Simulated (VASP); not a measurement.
Write the native input for VASP 6.6.1 that does the following.

| Property | Result |
| --- | --- |
| Task | single point |
| Functional | PBE |
| Potentials or basis | VASP PAW PBE potentials, release 64 (Sr_sv, Pr_3, I), 4f in core |
| Cutoff | 500 eV |
| k mesh | 4 × 4 × 2 |
| Occupations | gaussian, width 0.1 eV |
| Spin | no spin polarisation |
| Dipole correction | no |
| Further INCAR settings | ALGO = Normal; EDIFF = 1e-06; NBANDS = 37 |

The structure of SrPrI lies in POSCAR:

```
SrPrI
1.0
    5.5438399700      0.0000000000      0.0000000000
    0.0000000000      5.5438399700      0.0000000000
    0.0000000000      0.0000000000      8.0355117400
Sr Pr I
2 2 2
Direct
    0.0000000000      0.5000000000      0.7580000200
    0.5000000000      0.0000000000      0.2419999800
    0.0000000000      0.0000000000      0.5000000000
    0.5000000000      0.5000000000      0.5000000000
    0.0000000000      0.0000000000      0.0000000000
    0.5000000000      0.5000000000      0.0000000000
```

The cell was generated, and may not be a known phase.

One way to write it, as run:

INCAR

```
  PREC = Accurate
  ENCUT = 500
  EDIFF = 1E-6
  ISMEAR = 0
  SIGMA = 0.1
  LREAL = F
  LASPH = T
  NELM = 200
  ALGO = Normal
  ISIF = 2
  LWAVE = F
  LCHARG = T
  GGA = PE
  LELF = T
  LVHAR = T
  NBANDS = 37
  GGA_COMPAT = F
  LMAXMIX = 6
```

KPOINTS

```
Automatic mesh
0
Gamma
  4 4 2
```

Potentials or basis: VASP PAW PBE potentials, release 64 (Sr_sv, Pr_3, I), 4f in core.

The run is started by

```bash
$ cat potpaw_PBE.64/Sr_sv/POTCAR potpaw_PBE.64/Pr_3/POTCAR potpaw_PBE.64/I/POTCAR > POTCAR
$ mpirun -np 1 vasp_std > vasp.out
```

Results of the run:

```
Pressure               : 1.7 GPa
Largest force          : 1.467 eV/Å
Band gap on the k mesh : zero (bands 28 and 29 overlap by 0.28 eV)
```

Caveat: the k points lie up to 0.39 Å⁻¹ apart; spin-orbit coupling is left out, which moves the levels of the heavy elements; the 4f electrons are frozen in the core, so they carry no moment and show no levels; the run has no spin polarisation; forces of over 1 eV/Å act on the atoms, so gaps and moduli don't describe the material at rest.

It took 71 s on 1 thread of AMD EPYC 9R45 96-Core Processor (Zen 5), on a shared host, peak memory 0.32 GiB.
